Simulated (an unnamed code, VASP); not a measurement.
# Al in VASP and in the unnamed code

File INCAR:

```
SYSTEM = Al
ALGO     = Normal         ! electronic algorithm
EDIFF    = 1E-6           ! SCF threshold, eV
ENCUT    = 520            ! plane-wave cutoff, eV
GGA      = PE             ! functional
ISIF     = 2              ! what is computed and relaxed
ISMEAR   = 0              ! smearing method
LASPH    = .TRUE.         ! aspherical terms in the spheres
LCHARG   = .FALSE.        ! write CHGCAR
LREAL    = Auto         
LWAVE    = .FALSE.        ! write WAVECAR
NBANDS   = 52             ! bands
NELM     = 80             ! most SCF steps
PREC     = Accurate       ! precision mode
SIGMA    = 0.1            ! smearing width, eV
```

Contents of KPOINTS:

```
k-points
0
G
  4 4 4
  0 0 0
```

POSCAR

```
Al
1.0
    3.2350204435      3.2350204435     -6.4700408869
    6.4700408869     -3.2350204435     -3.2350204435
   -3.2350204435     -3.2350204435     -6.4700408869
Al
23
Direct
    0.0119696439      0.7104157884      0.8765305949
    0.4463636968      0.6229175473      0.7484693579
    0.7874205268      0.7072272968      0.6363599520
    0.3869996683     -0.0163028397      0.8571114039
    0.7291666569      0.1666667034      0.8124999528
    0.0713337568      0.3496361340      0.7678885645
    0.4746713180      0.3058870513      0.5972585501
    0.8406824419      0.3464477040      0.5464098556
    0.1758499617      0.6666742072      0.5022292857
    0.5623574808      0.6272357229      0.3643387947
    0.8959758350      0.7060976375      0.2606612235
    0.1359206388      0.9868856519      0.6557791431
    0.5023286360     -0.0131219112      0.4631279614
    0.8675399964      0.0263090603      0.4085194419
    0.2027477339      0.3464552168      0.3643387947
    0.5907932882      0.3070242738      0.2164806535
    0.9560046676      0.3464552168      0.1618720603
    0.2824833788      0.6666591313      0.1227706584
    0.6709128219      0.6261059773     -0.0113598670
    0.2555856093     -0.0131219112      0.2606612235
    0.6176509343     -0.0131143481      0.0785900112
    0.3224126052      0.3464477040     -0.0307790737
   -0.0163379639      0.0274463187      0.0277414572
```

Input for the unnamed code:

```yaml
crystal:
  lattice:
    - [3.2350204435, 3.2350204435, -6.4700408869]
    - [6.4700408869, -3.2350204435, -3.2350204435]
    - [-3.2350204435, -3.2350204435, -6.4700408869]
  atoms:
    - { symbol: Al, position: [0.0119696439, 0.7104157884, 0.8765305949] }
    - { symbol: Al, position: [0.4463636968, 0.6229175473, 0.7484693579] }
    - { symbol: Al, position: [0.7874205268, 0.7072272968, 0.636359952] }
    - { symbol: Al, position: [0.3869996683, -0.0163028397, 0.8571114039] }
    - { symbol: Al, position: [0.7291666569, 0.1666667034, 0.8124999528] }
    - { symbol: Al, position: [0.0713337568, 0.349636134, 0.7678885645] }
    - { symbol: Al, position: [0.474671318, 0.3058870513, 0.5972585501] }
    - { symbol: Al, position: [0.8406824419, 0.346447704, 0.5464098556] }
    - { symbol: Al, position: [0.1758499617, 0.6666742072, 0.5022292857] }
    - { symbol: Al, position: [0.5623574808, 0.6272357229, 0.3643387947] }
    - { symbol: Al, position: [0.895975835, 0.7060976375, 0.2606612235] }
    - { symbol: Al, position: [0.1359206388, 0.9868856519, 0.6557791431] }
    - { symbol: Al, position: [0.502328636, -0.0131219112, 0.4631279614] }
    - { symbol: Al, position: [0.8675399964, 0.0263090603, 0.4085194419] }
    - { symbol: Al, position: [0.2027477339, 0.3464552168, 0.3643387947] }
    - { symbol: Al, position: [0.5907932882, 0.3070242738, 0.2164806535] }
    - { symbol: Al, position: [0.9560046676, 0.3464552168, 0.1618720603] }
    - { symbol: Al, position: [0.2824833788, 0.6666591313, 0.1227706584] }
    - { symbol: Al, position: [0.6709128219, 0.6261059773, -0.011359867] }
    - { symbol: Al, position: [0.2555856093, -0.0131219112, 0.2606612235] }
    - { symbol: Al, position: [0.6176509343, -0.0131143481, 0.0785900112] }
    - { symbol: Al, position: [0.3224126052, 0.346447704, -0.0307790737] }
    - { symbol: Al, position: [-0.0163379639, 0.0274463187, 0.0277414572] }
basis:
  ecutwfc: 420
kpoints:
  mp_grid: { grid: [4, 4, 4] }
hamiltonian:
  xc: pbe
scf:
  occupations: { method: gaussian, width: 0.1 }
output:
  forces: true
  stress: true
  eigenvalues: true
  write_density: true
  write_potential: true
  elf: true
  volumetric_format: npy
```

Alike in both runs: task single point; functional PBE; k mesh 4 × 4 × 4; occupations gaussian, width 0.1 eV; no spin polarisation.

```csv
,VASP,unnamed code
version,VASP 6.6.1,unnamed code
potentials or method,"VASP PAW PBE potentials, release 64 (Al)","scalar-relativistic, plane waves, PAW"
plane-wave cutoff (eV),520,420
valence electrons in the cell,69,69
```

```csv
,VASP,unnamed code,unnamed code less VASP
gap on the k mesh at the Fermi level (eV),none,none,-
pressure (GPa),-1.7,-1.7,+0.02
"traceless stress, the component that is largest in VASP (GPa)",0.48,0.48,+0.003
rms of the force components (eV/Å),0.180,0.180,+0.0002
```

Atom by atom the forces differ by 0.001 eV/Å (rms over components). A gap of «none» marks a metal or a gap that the smearing closes. The functional is the same, so the differences come from potentials, cutoffs and numerics. The unnamed code's warnings: structure snapped to symmetry.

Time and hardware:

- unnamed code: 20 s of wall time on 4 threads of an Arm Neoverse V1, started by `dft run input.yaml --threads 4 --pin off --max-ram 9216MiB --backend cpu --events-out ev --progress --plain --runs-dir out`.

Each time is that of a single run on a host shared with other jobs, which can slow it. A time includes anything else that the run computed. The unnamed code was a development build.
